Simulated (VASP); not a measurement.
# W3Br (P6/mmm) in VASP: single point with PBE

Aim: the single point of W3Br with PBE.

All numbers are computed with VASP 6.6.1; they aren't measurements. Logs are shortened: lines on timing, memory, paths and dates and some standing lists are left out, and cuts for length are marked.

## (1) The cell of the first run

Symmetry: P6/mmm, No. 191, hexagonal system. The conventional cell has a = 2.820 Å, b = 2.820 Å, c = 10.692 Å, α = 90.00°, β = 90.00°, γ = 120.00°. Within 3.4 Å of W (site symmetry 6/mmm) lie 8 W at 2.60 to 2.82 Å. Within 3.4 Å of W (site symmetry 6mm) lie 7 W at 2.60 to 2.82 Å and 1 Br at 2.74 Å. Within 3.6 Å of Br (site symmetry 6/mmm) lie 2 W at 2.74 Å and 6 Br at 2.82 Å.

The cell was generated, and may not be a known phase.

## (2) Single point, PBE

Contents of INCAR:

```
PREC     = Accurate       # precision mode
ENCUT    = 500            # plane-wave cutoff, eV
EDIFF    = 1E-6           # SCF threshold, eV
ISMEAR   = 0              # smearing method
SIGMA    = 0.2            # smearing width, eV
LREAL    = False          # projectors in reciprocal space
LASPH    = True           # aspherical terms in the spheres
NELM     = 120            # most SCF steps
ALGO     = Normal         # electronic algorithm
ISIF     = 2              # what is computed and relaxed
LWAVE    = False          # write WAVECAR
LCHARG   = False          # write CHGCAR
GGA      = PE             # functional
NBANDS   = 32             # bands
GGA_COMPAT= False
```

Contents of KPOINTS:

```
Automatic mesh
0
Gamma
  6 6 3
```

Contents of POSCAR:

```
W3Br
1.0
    2.8201278821      0.0000000023      0.0000000000
   -1.4100639430      2.4423023866      0.0000000000
    0.0000000000      0.0000000000     10.6919760763
W Br
3 1
Direct
    0.0000000000      0.0000000000      0.0000000000
    0.0000000000      0.0000000000      0.2434435723
    0.0000000000      0.0000000000      0.7565564277
    0.0000000000      0.0000000000      0.5000000000
```

Potentials or basis: VASP PAW PBE potentials, release 64 (W_sv, Br).

Launch:

```sh
$ cat potpaw_PBE.64/W_sv/POTCAR potpaw_PBE.64/Br/POTCAR > POTCAR
$ mpirun -np 1 vasp_std > vasp.out
```

OUTCAR:

```text
PREC = Accurate
   ENCUT = 500
   EDIFF = 1E-6
   ISMEAR = 0
   LREAL = False
   LASPH = True
   NELM = 120
   ISIF = 2
   GGA = PE

 ion  position               nearest neighbor table
   1  0.000  0.000  0.000-   2 2.60   3 2.60
   2  0.000  0.000  0.243-   1 2.60   4 2.74
   3  0.000  0.000  0.757-   1 2.60   4 2.74
   4  0.000  0.000  0.500-   2 2.74   3 2.74

  LATTYP: Found a hexagonal cell.
 ALAT       =     2.8201278821
 C/A-ratio  =     3.7913089488

  Lattice vectors:

 A1 = (   2.8201278821,   0.0000000023,   0.0000000000)
 A2 = (  -1.4100639430,   2.4423023866,   0.0000000000)
 A3 = (   0.0000000000,   0.0000000000,  10.6919760763)

Analysis of symmetry for initial positions (statically):
=====================================================================
 Subroutine PRICEL returns:
 Original cell was already a primitive cell.

 Routine SETGRP: Setting up the symmetry group for a
 hexagonal supercell.

 Subroutine GETGRP returns: Found 24 space group operations
 (whereof 24 operations were pure point group operations)
 out of a pool of 24 trial point group operations.

The static configuration has the point symmetry D_6h.

Analysis of symmetry for dynamics (positions and initial velocities):
=====================================================================
 Subroutine PRICEL returns:
 Original cell was already a primitive cell.

 Routine SETGRP: Setting up the symmetry group for a
 hexagonal supercell.

 Subroutine GETGRP returns: Found 24 space group operations
 (whereof 24 operations were pure point group operations)
 out of a pool of 24 trial point group operations.

The dynamic configuration has the point symmetry D_6h.

 Subroutine INISYM returns: Found 24 space group operations
 (whereof 24 operations are pure point group operations),
 and found     1 'primitive' translations

----------------------------------------------------------------------------------------

                                     Primitive cell

  volume of cell :      73.6421

  direct lattice vectors                    reciprocal lattice vectors
     2.820127882  0.000000002  0.000000000     0.354593849  0.204724854  0.000000000
    -1.410063943  2.442302387  0.000000000    -0.000000000  0.409449708  0.000000000
     0.000000000  0.000000000 10.691976076     0.000000000  0.000000000  0.093528081

  length of vectors
     2.820127882  2.820127882 10.691976076     0.409449708  0.409449708  0.093528081

  position of ions in fractional coordinates (direct lattice)
     0.000000000  0.000000000  0.000000000
     0.000000000  0.000000000  0.243443572
     0.000000000  0.000000000  0.756556428
     0.000000000  0.000000000  0.500000000

  ion indices of the primitive-cell ions
   primitive index   ion index
                 1           1
                 2           2
                 3           3
                 4           4

----------------------------------------------------------------------------------------

 KPOINTS: Automatic mesh

Automatic generation of k-mesh.
 Grid dimensions read from file:
 generate k-points for:    6    6    3

 Generating k-lattice:

  Cartesian coordinates                     Fractional coordinates (reciprocal lattice)
     0.059098975  0.034120809  0.000000000     0.166666667  0.000000000  0.000000000
    -0.000000000  0.068241618  0.000000000     0.000000000  0.166666667  0.000000000
     0.000000000  0.000000000  0.031176027     0.000000000  0.000000000  0.333333333

  Length of vectors
     0.068241618  0.068241618  0.031176027

  Shift w.r.t. Gamma in fractional coordinates (k-lattice)
     0.000000000  0.000000000  0.000000000

 Subroutine IBZKPT returns following result:
 ===========================================

 Found     14 irreducible k-points:

 Following reciprocal coordinates:
            Coordinates               Weight
  0.000000  0.000000  0.000000      1.000000
  0.166667  0.000000  0.000000      6.000000
  0.333333  0.000000  0.000000      6.000000
  0.500000  0.000000  0.000000      3.000000
  0.166667  0.166667  0.000000      6.000000
  0.333333  0.166667  0.000000     12.000000
  0.333333  0.333333  0.000000      2.000000
  0.000000  0.000000  0.333333      2.000000
  0.166667  0.000000  0.333333     12.000000
  0.333333  0.000000  0.333333     12.000000
  0.500000  0.000000  0.333333      6.000000
  0.166667  0.166667  0.333333     12.000000
  0.333333  0.166667  0.333333     24.000000
  0.333333  0.333333  0.333333      4.000000
   k-points           NKPTS =     14   k-points in BZ     NKDIM =     14   number of bands    NBANDS=     32
   number of dos      NEDOS =    301   number of ions     NIONS =      4
   total plane-waves  NPLWV =  46080
   dimension x,y,z NGX =    24 NGY =   24 NGZ =   80
   dimension x,y,z NGXF=    48 NGYF=   48 NGZF=  160
   ions per type =               3   1
   NGX,Y,Z   is equivalent  to a cutoff of  14.15, 14.15, 12.44 a.u.
   NGXF,Y,Z  is equivalent  to a cutoff of  28.30, 28.30, 24.88 a.u.
 SYSTEM =  unknown system
   PREC   = accura    normal or accurate (medium, high low for compatibility)
   ISTART =      0    job   : 0-new  1-cont  2-samecut
   ICHARG =      2    charge: 1-file 2-atom 10-const
   ISPIN  =      1    spin polarized calculation?
   LNONCOLLINEAR =      F non collinear calculations
   LSORBIT =      F    spin-orbit coupling
   LASPH  =      T    aspherical Exc in radial PAW
   ENCUT  =  500.0 eV  36.75 Ry    6.06 a.u.   5.14  5.14 19.49*2*pi/ulx,y,z
   NELM   =    120;   NELMIN=  2; NELMDL= -5     # of ELM steps
   EDIFF  = 0.1E-05   stopping-criterion for ELM
   LREAL  =      F    real-space projection
   EDIFFG = 0.1E-04   stopping-criterion for IOM
   NSW    =      0    number of steps for IOM
   IBRION =     -1    ionic relax: 0-MD 1-quasi-New 2-CG
   NFREE  =      0    steps in history (QN), initial steepest desc. (CG)
   ISIF   =      2    stress and relaxation
   ISYM   =      2    0-nonsym 1-usesym 2-fastsym
   POTIM  = 0.5000    time-step for ionic-motion
   TEBEG  =    0.0;   TEEND  =   0.0 temperature during run
   PSTRESS=    0.0 pullay stress
   NELECT =      49.0000    total number of electrons
   NUPDOWN=      -1.0000    fix difference up-down
   EMIN   =  10.00;   EMAX   =-10.00  energy-range for DOS
   EFERMI =   0.00;   METHOD = LEGACY
   ISMEAR =     0;   SIGMA  =   0.20  broadening in eV -4-tet -1-fermi 0-gaus
   EFERMI_NEDOS =   21; number of points for ismear=-14 and -15
   IALGO  =     38    algorithm
   IMIX   =      4    mixing-type and parameters
     AMIX     =   0.40;   BMIX     =  1.00
     AMIX_MAG =   1.60;   BMIX_MAG =  1.00
  volume/ion in A,a.u.               =      18.41       124.24
  Fermi-wavevector in a.u.,A,eV,Ry     =   1.429217  2.700828 27.792086  2.042661
  Thomas-Fermi vector in A             =   2.549194
   LORBIT       =      0    0 simple, 1 ext, 2 COOP (PROOUT), +10 PAW based schemes
   GGA     = PE    functional components
   LHFCALC =     F    Hartree Fock is set to
   AEXX    =    0.0000 exact exchange contribution
   IVDW    =     0    specifies the selected vdW correction
   LEPSILON=     F    determine dielectric tensor
   LRPA    =     F    only Hartree local field effects (RPA)
 non-spin polarized calculation
 Gauss-broadening in eV      SIGMA  =   0.20
  energy-cutoff  :      500.00
  volume of cell :       73.64
 maximum number of plane-waves:      1885
 NGX is ok and might be reduce to    24

 number of electron      49.0000001 magnetization

 Free energy of the ion-electron system (eV)
  ---------------------------------------------------
  ext. energy  EPLUGINS =         0.00000000
  ---------------------------------------------------
  free energy    TOTEN  =       -35.48778065 eV

  energy without entropy =      -35.43765344  energy(sigma->0) =      -35.46271704

 E-fermi :   8.6679     XC(G=0): -12.2929

 val. band max:        8.5194832781   @ k =   0.0000   0.0000   0.0000
 cond. band min:       8.6743992710   @ k =   0.3333   0.3333   0.3333
 fundamental gap:      0.1549159929
 Fermi energy:         8.6679380272

 k-point     1 :       0.0000    0.0000    0.0000
  band No.  band energies     occupation
      1     -65.4613      2.00000
      2     -65.4267      2.00000
      3     -65.3812      2.00000
      4     -30.3316      2.00000
      5     -29.9023      2.00000
      6     -29.3276      2.00000
[... 24 lines left out ...]
     31      11.6247      0.00000
     32      11.6247      0.00000

 k-point     2 :       0.1667    0.0000    0.0000
  band No.  band energies     occupation
      1     -65.4411      2.00000
      2     -65.4069      2.00000
      3     -65.3614      2.00000
      4     -30.2917      2.00000
      5     -29.8684      2.00000
      6     -29.3779      2.00000
[... 24 lines left out ...]
     31      11.3005      0.00000
     32      11.4136      0.00000

 k-point     3 :       0.3333    0.0000    0.0000
  band No.  band energies     occupation
      1     -65.4006      2.00000
      2     -65.3671      2.00000
      3     -65.3216      2.00000
      4     -30.2108      2.00000
      5     -29.8656      2.00000
      6     -29.7971      2.00000
[... 24 lines left out ...]
     31      11.8497      0.00000
     32      12.2439      0.00000

 k-point     4 :       0.5000    0.0000    0.0000
  band No.  band energies     occupation
      1     -65.3802      2.00000
      2     -65.3472      2.00000
      3     -65.3016      2.00000
      4     -30.1697      2.00000
      5     -30.0959      2.00000
      6     -29.9469      2.00000
[... 304 lines left out ...]
     31      11.9075      0.00000
     32      12.0041      0.00000

 k-point    13 :       0.3333    0.1667    0.3333
  band No.  band energies     occupation
      1     -65.3802      2.00000
      2     -65.3472      2.00000
      3     -65.3016      2.00000
      4     -30.1700      2.00000
      5     -29.9757      2.00000
      6     -29.8299      2.00000
[... 24 lines left out ...]
     31      14.0016      0.00000
     32      14.1555      0.00000

 k-point    14 :       0.3333    0.3333    0.3333
  band No.  band energies     occupation
      1     -65.3699      2.00000
      2     -65.3372      2.00000
      3     -65.2916      2.00000
      4     -30.1495      2.00000
      5     -29.8088      2.00000
      6     -29.8088      2.00000
[... 24 lines left out ...]
     31      13.6381      0.00000
     32      14.9846      0.00000

------------------------ aborting loop because EDIFF is reached ----------------------------------------

  FORCE on cell =-STRESS in cart. coord.  units (eV):
  Direction    XX          YY          ZZ          XY          YZ          ZX
  --------------------------------------------------------------------------------------
  -------------------------------------------------------------------------------------
  Total        0.2654167      0.2654167      0.0582898      0.0000000     -0.0000000      0.0000000
  in kB        5.7744769      5.7744769      1.2681684      0.0000000     -0.0000000      0.0000000
  external PRESSURE =       4.2723741 kB  Pullay stress =       0.0000000 kB

 VOLUME and BASIS-vectors are now :
 -----------------------------------------------------------------------------
  energy-cutoff  :      500.00
  volume of cell :       73.64
      direct lattice vectors                 reciprocal lattice vectors
     2.820127882  0.000000002  0.000000000     0.354593849  0.204724854  0.000000000
    -1.410063943  2.442302387  0.000000000    -0.000000000  0.409449708  0.000000000
     0.000000000  0.000000000 10.691976076     0.000000000  0.000000000  0.093528081

 POSITION                                       TOTAL-FORCE (eV/Angst)
 -----------------------------------------------------------------------------------
      0.00000      0.00000      0.00000         0.000000      0.000000      0.000000
      0.00000      0.00000      2.60289        -0.000000     -0.000000      0.055524
      0.00000      0.00000      8.08908         0.000000      0.000000     -0.055524
      0.00000      0.00000      5.34599         0.000000      0.000000      0.000000
 -----------------------------------------------------------------------------------
    total drift:                                0.000000      0.000000      0.000000

  FREE ENERGIE OF THE ION-ELECTRON SYSTEM (eV)
  ---------------------------------------------------
  free  energy   TOTEN  =       -35.4877806463 eV

  energy  without entropy=      -35.4376534384  energy(sigma->0) =      -35.46271704
```

Run time: 35 s. Hardware: 1 thread of AMD EPYC (Zen 3), shared host; peak memory 0.18 GiB.

Results:

```yaml
Free_energy: -35.4878 eV
Pressure: 0.4 GPa
Largest_force: 0.056 eV/Å
Band_gap_on_the_k_mesh: zero (an odd number of electrons rules out a gap without spin polarisation)
```

Forces on the atoms (eV/Å):
```
W    0.000  0.000  0.000
W    0.000  0.000  0.056
W    0.000  0.000 -0.056
Br   0.000  0.000  0.000
```

Caveat: the k points lie up to 0.43 Å⁻¹ apart, too coarse for converged energies and pressures of a metal; spin-orbit coupling is left out, which moves the levels of the heavy elements.

The gap in the log of VASP goes by the Fermi energy; the results here count the filled bands.